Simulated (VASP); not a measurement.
Runs of VASP 6.6.1 on Li. The structure is that of space group Pm-3m (No. 221), or close to it. The cells are those of the table. The cell was generated, and may not be a known phase.

| task | cell | k mesh | cutoff (eV) | gap on the mesh (eV) | pressure (GPa) | relaxed volume (Å³/atom) |
| --- | --- | --- | --- | --- | --- | --- |
| relaxation of cell and atoms | relaxed from a = 2.733 Å, 1 atom | 6 × 6 × 6 | 600 | none | -0.2 | 20.40 |
| relaxation of cell and atoms | relaxed from a = 2.733 Å, 1 atom | 20 × 20 × 20 | 600 | none | 0.0 | (a) |
| single point | a = 2.757, b = 2.719, c = 2.722 Å, 1 atom | 8 × 6 × 4 | 520 | none | - | - |
| single point | a = 2.733 Å, 1 atom | 20 × 20 × 20 | 520 | none | - | - |
| single point | a = 2.733 Å, 1 atom | 6 × 6 × 6 | 520 | none | - | - |

Alike in all rows: level PBE; potentials or basis VASP PAW PBE potentials, release 64 (Li_sv); no spin polarisation; smearing gaussian 0.1 eV.

**Question.** Fill in the values left out.

**Answer.** (a) 20.23.

Caveats: some runs use coarse meshes; the cutoff is under 1.25 times the usual one of these potentials, so pressure, stress and relaxed cells hold a basis-set (Pulay) error.

A gap of «none» marks levels without a gap at the run's occupations.

Wall time of the runs: PBE single point (3 runs), 2 to 17 s each; PBE cell relaxation (2 runs), 3 to 15 s each. They ran on one MPI rank of Intel Xeon Platinum 8559C (Emerald Rapids). Launch command: `mpirun -np 1 vasp_std > vasp.out`. The times give a sense of scale, and aren't a controlled comparison. The hosts were shared with other jobs, which can slow a run.
